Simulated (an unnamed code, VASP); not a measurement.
NaZr3 in VASP and in the unnamed code

```
Na Zr
1.0
     6.46180    0.00000    0.00000
    -3.23090    5.59609    0.00000
     0.00000    0.00000    5.24848
Na Zr
2 6
Direct
  0.33333 0.66667 0.25000
  0.66667 0.33333 0.75000
  0.83772 0.67545 0.25000
  0.16228 0.83772 0.75000
  0.32455 0.16228 0.25000
  0.16228 0.32455 0.75000
  0.83772 0.16228 0.25000
  0.67545 0.83772 0.75000
```

Alike in both runs: functional PBE; k mesh 6 × 6 × 8; occupations gaussian, width 0.1 eV; no spin polarisation.

The unnamed code relaxed the structure, and its values are those at the end. VASP's run is a single point on that final structure, the one shown.

|  | VASP | unnamed code |
| --- | --- | --- |
| version | VASP 6.6.1 | unnamed code |
| potentials or method | VASP PAW PBE potentials, release 64 (Na_pv, Zr_sv) | scalar-relativistic, plane waves, PAW |
| plane-wave cutoff (eV) | 520 | 420 |
| valence electrons in the cell | 86 | 90 |

VASP gave:

| Item | Value |
| --- | --- |
| gap on the k mesh at the Fermi level (eV) | none |
| pressure (GPa) | 0.0 |
| rms of the force components (eV/Å) | 0.003 |

Problem. Estimate the unnamed code's values.

Solution. gap on the k mesh at the Fermi level (eV): none; pressure (GPa): 0.0; rms of the force components (eV/Å): 0.001.

A gap of «none» marks a metal or a gap that the smearing closes. VASP's potentials hold 86 valence electrons a cell and the unnamed code's 90, so a difference there can come from the potentials and not from the codes.

How long it took:

- unnamed code: 89 s of wall time on 1 thread of an Arm Neoverse V2, started by `dft run input.yaml --threads 1 --pin off --max-ram 2560MiB --backend cpu --events-out ev --progress --plain --runs-dir out`.

Each run was timed once on a host shared with other jobs, which can slow it. The unnamed code's time covers its whole relaxation, of 5 steps. The unnamed code was a development build. These times show the scale of the cost.
